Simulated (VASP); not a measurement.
## HgTe: single point with PBE

The system is HgTe.

```
CELL_PARAMETERS angstrom
0.00000 3.32480 3.32480
3.32480 0.00000 3.32480
3.32480 3.32480 0.00000
ATOMIC_POSITIONS crystal
Hg 0.94514 0.92692 0.02600
Te 0.80486 0.82308 0.72400
```

This cell differs from its parent crystal: atoms moved at random.

```json
{
 "Program": "VASP 6.6.1",
 "Task": "single point",
 "Functional": "PBE",
 "Potentials or basis": "VASP PAW PBE potentials, release 64 (Hg, Te)",
 "Cutoff": "520 eV",
 "k mesh": "10 × 10 × 10",
 "Occupations": "gaussian, width 0.15 eV",
 "Spin": "no spin polarisation"
}
```

```
Pressure               : 18.2 GPa
Largest force          : 12.384 eV/Å
Band gap on the k mesh : 0.27 eV (least direct gap 0.80 eV)
```

Forces in eV/Å, atoms in the order of the input:
```
Hg   7.597  8.310  5.157
Te  -7.597 -8.310 -5.157
```

Stress tensor (GPa, compression positive):
```
21.09 23.00 13.35
23.00 25.23 14.38
13.35 14.38  8.22
```

Levels at points of the mesh, in eV from the valence-band top:
| k point | band 7 | band 8 | band 9 | band 10 | band 11 | band 12 |
| --- | --- | --- | --- | --- | --- | --- |
| (0.00, 0.00, 0.00) | -1.87 | -0.51 | -0.32 | 0.48 | 4.10 | 5.01 |
| (0.50, 0.00, 0.00) | -4.04 | -1.92 | -0.58 | 0.58 | 3.75 | 6.12 |
| (0.00, 0.50, 0.00) | -3.74 | -1.97 | -0.59 | 0.48 | 3.62 | 5.96 |
| (0.00, 0.00, 0.50) | -5.37 | -1.13 | -0.01 | 1.47 | 3.67 | 6.34 |
| (0.50, 0.50, 0.50) | -5.84 | -1.46 | -0.54 | 2.18 | 4.49 | 6.32 |
| (0.50, 0.50, 0.00) | -4.38 | -2.25 | -1.82 | 0.27 | 3.76 | 7.44 |
| (0.00, 0.50, 0.50) | -5.26 | -1.65 | -1.19 | 1.49 | 2.58 | 7.39 |
| (0.50, 0.00, 0.50) | -5.30 | -1.85 | -1.00 | 1.66 | 2.42 | 7.52 |

It took 6.5 min on 1 thread of AMD EPYC 9R45 96-Core Processor (Zen 5), on a shared host, peak memory 0.67 GiB.

Caveat: the cell differs from its parent crystal (atoms moved at random); the cell stands under pressure; spin-orbit coupling is left out, which moves the levels of the heavy elements; forces of over 1 eV/Å act on the atoms, so gaps and moduli don't describe the material at rest. A k mesh can miss the band edges.
